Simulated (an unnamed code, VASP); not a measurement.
**Tl3Cu in VASP and in the unnamed code**

```
Tl Cu
1.0
     4.71583    0.00000    0.00000
     0.00000    4.71583    0.00000
     0.00000    0.00000    4.71583
Tl Cu
3 1
Direct
  0.00000 0.50000 0.50000
  0.50000 0.00000 0.50000
  0.50000 0.50000 0.00000
  0.00000 0.00000 0.00000
```

Alike in both runs: task relaxation of cell and atoms; functional PBE; k mesh 10 × 10 × 10; occupations gaussian, width 0.1 eV; no spin polarisation.

|  | VASP | unnamed code |
| --- | --- | --- |
| version | VASP 6.6.1 | unnamed code |
| potentials or method | VASP PAW PBE potentials, release 64 (Tl_d, Cu) | scalar-relativistic, plane waves, PAW |
| plane-wave cutoff (eV) | 600 | 420 |
| valence electrons in the cell | 50 | 58 |

|  | VASP | unnamed code | unnamed code less VASP |
| --- | --- | --- | --- |
| gap on the k mesh at the Fermi level, each at its own relaxed structure (eV) | none | none | - |
| relaxed volume (Å³/atom) | 26.22 | 26.22 | 0.000 |
| relaxed length of the cell vector where the two differ most in proportion (Å) | 4.716 | 4.716 | 0.0000 |

A gap of «none» marks a metal or a gap that the smearing closes. VASP's potentials hold 50 valence electrons a cell and the unnamed code's 58, so a difference there can come from the potentials and not from the codes.

Spin-orbit coupling is off throughout. Noted on VASP's run: the relaxation stopped at its first step, so nothing moved.

Cost of the runs:

|  | VASP | unnamed code |
| --- | --- | --- |
| wall time | not given | 24 s |
| run on | 1 core | 1 thread |
| processor | Intel Xeon Platinum 8488C (Sapphire Rapids) | Arm Neoverse V1 |
| launch command | `mpirun -np 1 vasp_std > vasp.out` | `dft run input.yaml --threads 1 --pin off --max-ram 2560MiB --backend cpu --events-out ev --progress --plain --runs-dir out` |

Each run was timed once on a host shared with other jobs, which can slow it. The unnamed code's time covers its whole relaxation, of 2 steps. The unnamed code was a development build. These times show the scale of the cost.
